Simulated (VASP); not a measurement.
# CsSnBr3 (Pm-3m) in VASP: notebook, part 2 of 2

VASP 6.6.1. The steps go on from the part before.

## (3) Single point, PBEsol

Input file INCAR:

```
SYSTEM = CsSnBr3
PREC = Accurate ; ENCUT = 500
EDIFF = 1E-6 ; ISMEAR = -1
SIGMA = 0.05 ; LREAL = Auto
LASPH = .True. ; NELM = 120
ALGO = Normal ; ISIF = 2
LWAVE = .False. ; LCHARG = .False.
GGA = PS ; ISYM = 0
NBANDS = 202 ; GGA_COMPAT = .False.
```

Input file KPOINTS:

```
Automatic mesh
0
Gamma
  1 1 1
  0.25 0.25 0.25
```

Input file POSCAR:

```
CsSnBr3
1.0
   11.5000000000      0.0000000000      0.0000000000
    0.0000000000     11.5000000000      0.0000000000
    0.0000000000      0.0000000000     11.5000000000
Cs Sn Br
8 8 24
Direct
    0.0000000000      0.0000000000      0.0000000000
    0.0000000000      0.0000000000      0.5000000000
    0.0000000000      0.5000000000      0.0000000000
    0.0000000000      0.5000000000      0.5000000000
    0.5000000000      0.0000000000      0.0000000000
    0.5000000000      0.0000000000      0.5000000000
    0.5000000000      0.5000000000      0.0000000000
    0.5000000000      0.5000000000      0.5000000000
    0.2500000000      0.2500000000      0.2500000000
    0.2500000000      0.2500000000      0.7500000000
    0.2500000000      0.7500000000      0.2500000000
    0.2500000000      0.7500000000      0.7500000000
    0.7500000000      0.2500000000      0.2500000000
    0.7500000000      0.2500000000      0.7500000000
    0.7500000000      0.7500000000      0.2500000000
    0.7500000000      0.7500000000      0.7500000000
    0.2500000000      0.2500000000      0.0000000000
    0.2500000000      0.2500000000      0.5000000000
    0.2500000000      0.7500000000      0.0000000000
    0.2500000000      0.7500000000      0.5000000000
    0.7500000000      0.2500000000      0.0000000000
    0.7500000000      0.2500000000      0.5000000000
    0.7500000000      0.7500000000      0.0000000000
    0.7500000000      0.7500000000      0.5000000000
    0.0000000000      0.2500000000      0.2500000000
    0.0000000000      0.2500000000      0.7500000000
    0.0000000000      0.7500000000      0.2500000000
    0.0000000000      0.7500000000      0.7500000000
    0.5000000000      0.2500000000      0.2500000000
    0.5000000000      0.2500000000      0.7500000000
    0.5000000000      0.7500000000      0.2500000000
    0.5000000000      0.7500000000      0.7500000000
    0.2500000000      0.0000000000      0.2500000000
    0.2500000000      0.0000000000      0.7500000000
    0.2500000000      0.5000000000      0.2500000000
    0.2500000000      0.5000000000      0.7500000000
    0.7500000000      0.0000000000      0.2500000000
    0.7500000000      0.0000000000      0.7500000000
    0.7500000000      0.5000000000      0.2500000000
    0.7500000000      0.5000000000      0.7500000000
```

Potentials or basis: VASP PAW PBE potentials, release 64 (Cs_sv, Sn_d, Br).

On the command line:

```sh
$ cat potpaw_PBE.64/Cs_sv/POTCAR potpaw_PBE.64/Sn_d/POTCAR potpaw_PBE.64/Br/POTCAR > POTCAR
$ mpirun -np 1 vasp_std > vasp.out
```

OUTCAR:

```text
SYSTEM = CsSnBr3
   PREC = Accurate
   ENCUT = 500
   EDIFF = 1E-6
   ISMEAR = -1
   LREAL = Auto
   LASPH = .True.
   NELM = 120
   ISIF = 2
   GGA = PS
   ISYM = 0

 ion  position               nearest neighbor table
   1  0.000  0.000  0.000-
   2  0.000  0.000  0.500-
   3  0.000  0.500  0.000-
   4  0.000  0.500  0.500-
   5  0.500  0.000  0.000-
   6  0.500  0.000  0.500-
   7  0.500  0.500  0.000-
   8  0.500  0.500  0.500-
   9  0.250  0.250  0.250-  17 2.88  18 2.88  25 2.88  29 2.88  33 2.88  35 2.88
  10  0.250  0.250  0.750-  17 2.88  18 2.88  26 2.88  30 2.88  34 2.88  36 2.88
  11  0.250  0.750  0.250-  19 2.88  20 2.88  27 2.88  31 2.88  33 2.88  35 2.88
  12  0.250  0.750  0.750-  19 2.88  20 2.88  28 2.88  32 2.88  34 2.88  36 2.88
  13  0.750  0.250  0.250-  21 2.88  22 2.88  25 2.88  29 2.88  37 2.88  39 2.88
  14  0.750  0.250  0.750-  21 2.88  22 2.88  26 2.88  30 2.88  38 2.88  40 2.88
  15  0.750  0.750  0.250-  23 2.88  24 2.88  27 2.88  31 2.88  37 2.88  39 2.88
  16  0.750  0.750  0.750-  23 2.88  24 2.88  28 2.88  32 2.88  38 2.88  40 2.88
  17  0.250  0.250  0.000-   9 2.88  10 2.88
[... 21 lines left out ...]
  39  0.750  0.500  0.250-  13 2.88  15 2.88
  40  0.750  0.500  0.750-  14 2.88  16 2.88

IMPORTANT INFORMATION: All symmetrisations will be switched off!
NOSYMM: (Re-)initialisation of all symmetry stuff for point group C_1.

----------------------------------------------------------------------------------------

                                     Primitive cell

  volume of cell :    1520.8750

  direct lattice vectors                    reciprocal lattice vectors
    11.500000000  0.000000000  0.000000000     0.086956522  0.000000000  0.000000000
     0.000000000 11.500000000  0.000000000     0.000000000  0.086956522  0.000000000
     0.000000000  0.000000000 11.500000000     0.000000000  0.000000000  0.086956522

  length of vectors
    11.500000000 11.500000000 11.500000000     0.086956522  0.086956522  0.086956522

  position of ions in fractional coordinates (direct lattice)
     0.000000000  0.000000000  0.000000000
     0.000000000  0.000000000  0.500000000
[... 157 lines left out ...]
   GGA     = PS    functional components
   LHFCALC =     F    Hartree Fock is set to
   AEXX    =    0.0000 exact exchange contribution
   IVDW    =     0    specifies the selected vdW correction
   LEPSILON=     F    determine dielectric tensor
   LRPA    =     F    only Hartree local field effects (RPA)
 non-spin polarized calculation
  energy-cutoff  :      500.00
  volume of cell :     1520.88
 maximum number of plane-waves:     38616
   NGX = 41   NGY = 41   NGZ = 41

 number of electron     351.9999989 magnetization

 Free energy of the ion-electron system (eV)
  ---------------------------------------------------
  ext. energy  EPLUGINS =         0.00000000
  ---------------------------------------------------
  free energy    TOTEN  =      -135.03080071 eV

  energy without entropy =     -135.03080071  energy(sigma->0) =     -135.03080071

 E-fermi :   2.4257     XC(G=0):  -8.0398

 val. band max:        1.2992578697   @ k =   0.2500   0.2500   0.2500
 cond. band min:       3.5852879929   @ k =   0.2500   0.2500   0.2500
 fundamental gap:      2.2860301231
 Fermi energy:         2.4257076690

 k-point     1 :       0.2500    0.2500    0.2500
  band No.  band energies     occupation
      1     -19.8396      2.00000
      2     -19.8385      2.00000
      3     -19.8385      2.00000
      4     -19.8385      2.00000
      5     -19.8376      2.00000
      6     -19.8376      2.00000
[... 753 lines left out ...]
    187       4.3815      0.00000
    188       4.3815      0.00000
 [bands above 188 left out]

------------------------ aborting loop because EDIFF is reached ----------------------------------------

  FORCE on cell =-STRESS in cart. coord.  units (eV):
  Direction    XX          YY          ZZ          XY          YZ          ZX
  --------------------------------------------------------------------------------------
  -------------------------------------------------------------------------------------
  Total       -0.2486457     -0.2485684     -0.2485338      0.0000039     -0.0000233      0.0000118
  in kB       -0.2619377     -0.2618563     -0.2618198      0.0000041     -0.0000245      0.0000124
  external PRESSURE =      -0.2618713 kB  Pullay stress =       0.0000000 kB

 VOLUME and BASIS-vectors are now :
 -----------------------------------------------------------------------------
  energy-cutoff  :      500.00
  volume of cell :     1520.88
      direct lattice vectors                 reciprocal lattice vectors
    11.500000000  0.000000000  0.000000000     0.086956522  0.000000000  0.000000000
     0.000000000 11.500000000  0.000000000     0.000000000  0.086956522  0.000000000
     0.000000000  0.000000000 11.500000000     0.000000000  0.000000000  0.086956522

 POSITION                                       TOTAL-FORCE (eV/Angst)
 -----------------------------------------------------------------------------------
      0.00000      0.00000      0.00000         0.000000      0.000002     -0.000005
      0.00000      0.00000      5.75000         0.000002      0.000001      0.000003
      0.00000      5.75000      0.00000         0.000002      0.000002     -0.000009
      0.00000      5.75000      5.75000        -0.000003     -0.000008      0.000004
      5.75000      0.00000      0.00000         0.000003      0.000002     -0.000000
      5.75000      0.00000      5.75000        -0.000000     -0.000001     -0.000006
[... 32 lines left out ...]
      8.62500      5.75000      2.87500         0.000001     -0.000011     -0.000000
      8.62500      5.75000      8.62500         0.000006      0.000001      0.000001
 -----------------------------------------------------------------------------------
    total drift:                               -0.000020      0.000017      0.000023

  FREE ENERGIE OF THE ION-ELECTRON SYSTEM (eV)
  ---------------------------------------------------
  free  energy   TOTEN  =      -135.0308007085 eV

  energy  without entropy=     -135.0308007077  energy(sigma->0) =     -135.03080071
```

Run time: 27 min. Hardware: 1 thread of Oxide Virtual Turin-like, shared host; peak memory 1.5 GiB.

Results:

| Property | Result |
| --- | --- |
| Free energy | -135.0308 eV |
| Pressure | 0.0 GPa |
| Band gap on the k mesh | 2.29 eV |

Caveat: the PAW data sets were made with another functional, which shifts forces and pressure a little; spin-orbit coupling is left out, which moves the levels of the heavy elements; a shifted mesh leaves out Γ, where band edges can lie. A k mesh can miss the band edges.
